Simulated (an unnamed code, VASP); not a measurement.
## Two plane-wave programs on SiW3

File INCAR:

```
ALGO = Fast ; EDIFF = 1E-6
ENCUT = 520 ; GGA = PE
ISIF = 2 ; ISMEAR = 0
LASPH = T ; LCHARG = T
LELF = T ; LREAL = F
LVHAR = T ; LWAVE = F
NBANDS = 31 ; NELM = 80
PREC = Accurate ; SIGMA = 0.15
```

KPOINTS

```
k-points
0
Gamma
  14 14 14
```

The input POSCAR:

```
SiW3
1.0
   -2.6037661906      2.6037661906      2.6037661906
    2.6037661906     -2.6037661906      2.6037661906
    2.6037661906      2.6037661906     -2.6037661906
Si W
1 3
Direct
    0.0000000000      0.0000000000      0.0000000000
    0.5576088593      0.5576088593      0.0000000000
    0.5000000000      0.0000000000      0.5000000000
    0.0000000000      0.5000000000      0.5000000000
```

Input for the unnamed code:

```yaml
crystal:
  lattice:
    - [-2.6037661906, 2.6037661906, 2.6037661906]
    - [2.6037661906, -2.6037661906, 2.6037661906]
    - [2.6037661906, 2.6037661906, -2.6037661906]
  atoms:
    - { symbol: Si, position: [0.0, 0.0, 0.0] }
    - { symbol: W, position: [0.5576088593, 0.5576088593, 0.0] }
    - { symbol: W, position: [0.5, 0.0, 0.5] }
    - { symbol: W, position: [0.0, 0.5, 0.5] }
basis:
  ecutwfc: 420
kpoints:
  mp_grid: { grid: [14, 14, 14] }
hamiltonian:
  xc: pbe
scf:
  occupations: { method: gaussian, width: 0.15 }
output:
  forces: true
  stress: true
  eigenvalues: true
```

Alike in both runs: task single point; functional PBE; k mesh 14 × 14 × 14; occupations gaussian, width 0.15 eV; no spin polarisation.

|  | VASP | unnamed code |
| --- | --- | --- |
| version | VASP 6.6.1 | unnamed code |
| potentials or method | VASP PAW PBE potentials, release 64 (Si, W_sv) | scalar-relativistic, plane waves, PAW |
| plane-wave cutoff (eV) | 520 | 420 |
| valence electrons in the cell | 46 | 46 |

|  | VASP | unnamed code | unnamed code less VASP |
| --- | --- | --- | --- |
| gap on the k mesh at the Fermi level (eV) | none | none | - |
| pressure (GPa) | 2.5 | 2.1 | -0.34 |
| traceless stress, the component that is largest in VASP (GPa) | 11.01 | 10.96 | -0.058 |
| rms of the force components (eV/Å) | 1.071 | 1.070 | -0.0005 |

Atom by atom the forces differ by 0.001 eV/Å (rms over components). A gap of «none» marks a metal or a gap that the smearing closes.

Neither program's run includes spin-orbit coupling.

Run times:

|  | unnamed code | VASP |
| --- | --- | --- |
| wall time | 29 s | not given |
| run on | 1 thread | 1 core |
| processor | Intel Xeon Platinum 8259CL (Skylake/Cascade Lake) | Intel Xeon Platinum 8259CL (Skylake/Cascade Lake) |
| launch command | `dft run input.yaml --threads 1 --pin off --max-ram 2560MiB --backend cpu --events-out ev --progress --plain --runs-dir out` | `mpirun -np 1 vasp_std > vasp.out` |

Each time is that of a single run on a host shared with other jobs, which can slow it. A run may also have computed things that aren't shown. The unnamed code was a development build.
